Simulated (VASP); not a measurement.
Input of a VASP 6.6.1 run:

The input INCAR:

```
PREC = Accurate ; ENCUT = 520
EDIFF = 1E-6 ; ISMEAR = -1
SIGMA = 0.01 ; LREAL = F
LASPH = T ; NELM = 120
ALGO = Normal ; ISIF = 2
LWAVE = F ; LCHARG = F
GGA = PE ; NELECT = 130.0
NBANDS = 86 ; GGA_COMPAT = F
```

File KPOINTS:

```
regular mesh
0
Gamma
  1 1 1
```

The input POSCAR:

```
Si11GeN15
1.0
    7.6633883300      0.0000000000      0.0000000000
   -3.8316941700      6.6366889800      0.0000000000
    0.0000000000      0.0000000000      5.8522780000
Si N Ge
11 15 1
Direct
    0.2193795906      0.8088402154      0.3611614081
    0.4118586800      0.2231521387      0.1257720050
    0.8069817004      0.5838066750      0.1257311167
    0.1832831011      0.4100283243      0.3643952447
    0.5926807933      0.7777825577      0.3636812759
    0.7762156083      0.1889661257      0.1257473148
    0.2193939340      0.8088619847      0.8903212216
    0.9182258858      0.7278138789      0.6257376861
    0.1832346170      0.4100056508      0.8870951784
    0.5926894701      0.7777952992      0.8877845403
    0.8130803856      0.0818496316      0.6257351828
    0.3343228702      0.6673013499      0.3884536885
    0.6642301990      0.3302673201      0.1256334933
    0.9579161970      0.6606727973      0.3664005560
    0.3038956094      0.9616383193      0.1257577415
    0.6570065670      0.6939980663      0.1257268351
    0.3399663886      0.3073026807      0.3593757216
    0.0357825110      0.3473164707      0.1257656070
    0.7045701129      0.0389843910      0.3671717179
    0.3343212716      0.6672918230      0.8630389698
    0.9579396733      0.6606920992      0.8850745703
    0.2052161233      0.9198047334      0.6257283289
    0.7274406366      0.7916529595      0.6257252276
    0.3396618884      0.3070352021      0.8922055350
    0.0611703191      0.2818149957      0.6257201999
    0.7046327280      0.0389873603      0.8843219463
    0.2794535875      0.1859796373      0.6257255049
```

Potentials or basis: VASP PAW PBE potentials, release 64 (Si, N, Ge_d).

Launch:

```sh
$ cat potpaw_PBE.64/Si/POTCAR potpaw_PBE.64/N/POTCAR potpaw_PBE.64/Ge_d/POTCAR > POTCAR
$ mpirun -np 1 vasp_gam > vasp.out
```

**Question.** Estimate the largest force.

**Answer.** 0.076 eV/Å.

Forces on the atoms (eV/Å):
```
Si  -0.007  0.000  0.010
Si  -0.008  0.004 -0.002
Si   0.012  0.003 -0.001
Si   0.011 -0.004 -0.001
Si   0.002 -0.006  0.005
Si  -0.004  0.002  0.000
Si  -0.007  0.000 -0.010
Si   0.000 -0.013  0.000
Si   0.011 -0.005  0.001
Si   0.003 -0.006 -0.005
Si  -0.004  0.019 -0.001
N    0.004  0.000 -0.004
N    0.006 -0.008  0.001
N   -0.016  0.002 -0.020
N   -0.003  0.016  0.000
N    0.018 -0.003  0.000
N   -0.008 -0.049  0.058
N   -0.012 -0.012  0.001
N    0.008  0.017 -0.012
N    0.003  0.000  0.004
N   -0.017  0.002  0.021
N    0.002  0.057  0.000
N   -0.002 -0.014  0.001
N   -0.005 -0.047 -0.058
N   -0.024  0.000 -0.001
N    0.007  0.017  0.013
Ge   0.032  0.027  0.002
```

Caveat: the k points lie up to 1.07 Å⁻¹ apart, too coarse for converged energies, forces and pressures; the cell carries a net charge on a neutralising background, which shifts energy and pressure.

The PBE single point behind this (27 atoms in its input) needed 67 s (wall time) on one MPI rank of Intel Xeon (Emerald Rapids). The host was shared with other jobs, which can slow a run.
